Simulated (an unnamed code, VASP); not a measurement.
# Ru8N in VASP and in the unnamed code

```
Ru N
1.0
     5.39519    0.00000    0.00000
    -2.69759    4.67237    0.00000
     0.00000    0.00000   25.49873
Ru N
16 2
Direct
  0.33333 0.16667 0.31374
  0.33333 0.66667 0.31374
  0.83333 0.16667 0.31374
  0.83333 0.66667 0.31374
  0.16667 0.33333 0.39739
  0.16667 0.83333 0.39739
  0.66667 0.33333 0.39739
  0.66667 0.83333 0.39739
  0.33381 0.16619 0.48169
  0.33381 0.66762 0.48169
  0.83238 0.16619 0.48169
  0.83333 0.66667 0.48041
  0.16667 0.33333 0.56685
  0.16882 0.83441 0.56203
  0.66559 0.33118 0.56203
  0.66559 0.83441 0.56203
  0.16667 0.33333 0.64409
  0.16667 0.33333 0.68806
```

Alike in both runs: task single point; functional PBE; dispersion D3(BJ); k mesh 4 × 4 × 1; occupations gaussian, width 0.1 eV; no spin polarisation.

```csv
,VASP,unnamed code
version,VASP 6.6.1,unnamed code
potentials or method,"VASP PAW PBE potentials, release 64 (Ru_pv, N)","scalar-relativistic, plane waves, PAW"
plane-wave cutoff (eV),520,420
valence electrons in the cell,234,266
```

```csv
,VASP,unnamed code,unnamed code less VASP
gap on the k mesh at the Fermi level (eV),none,none,-
rms of the force components (eV/Å),0.348,0.243,-0.1044
"work function, face that differs most (eV)",5.29,5.28,-0.010
```

Atom by atom the forces differ by 0.248 eV/Å (rms over components). A gap of «none» marks a metal or a gap that the smearing closes. One of these differences is far larger than is usual between the two programs; its cause wasn't traced. VASP's potentials hold 234 valence electrons a cell and the unnamed code's 266, so a difference there can come from the potentials and not from the codes.

Noted on VASP's run: the standard files for N, O and F lose accuracy on very short bonds.

Cost of the runs:

- unnamed code: 10 s of wall time on 4 threads of an Intel Xeon Platinum 8488C (Sapphire Rapids), started by `dft run input.yaml --threads 4 --pin off --max-ram 10240MiB --backend cpu --events-out ev --progress --plain --runs-dir out`.

Each time is that of a single run on a shared host, so it is rough. A run may also have computed things that aren't shown. The unnamed code was a development build.
